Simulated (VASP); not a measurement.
A run of VASP 6.6.1 is set up as follows.

File INCAR:

```
PREC = Accurate ; ENCUT = 500
EDIFF = 1E-6 ; ISMEAR = -1
SIGMA = 0.03 ; LREAL = False
LASPH = True ; NELM = 120
ALGO = Normal ; ISIF = 2
LWAVE = False ; LCHARG = False
GGA = PE ; NBANDS = 9
GGA_COMPAT = False
```

Contents of KPOINTS:

```
Automatic mesh
0
Gamma
  16 16 16
```

Contents of POSCAR:

```
S
1.0
    0.0000000000      2.0245581233      1.9341397516
    2.0245581233      0.0000000000      1.9341397516
    2.0245581233      2.0245581233      0.0000000000
S
1
Direct
    0.0000000000      0.0000000000      0.0000000000
```

Potentials or basis: VASP PAW PBE potentials, release 64 (S).

Command:

```console
$ cat potpaw_PBE.64/S/POTCAR > POTCAR
$ mpirun -np 1 vasp_std > vasp.out
```

(1) Estimate the pressure.

(2) Predict the band gap on the k mesh.

Results:

(1) -0.1 GPa.

(2) zero (bands 3 and 4 overlap by 5.91 eV).

A run of the PBE single point behind this took 21 s of wall time on one MPI rank of Intel Xeon 8481C. The host was shared with other jobs.
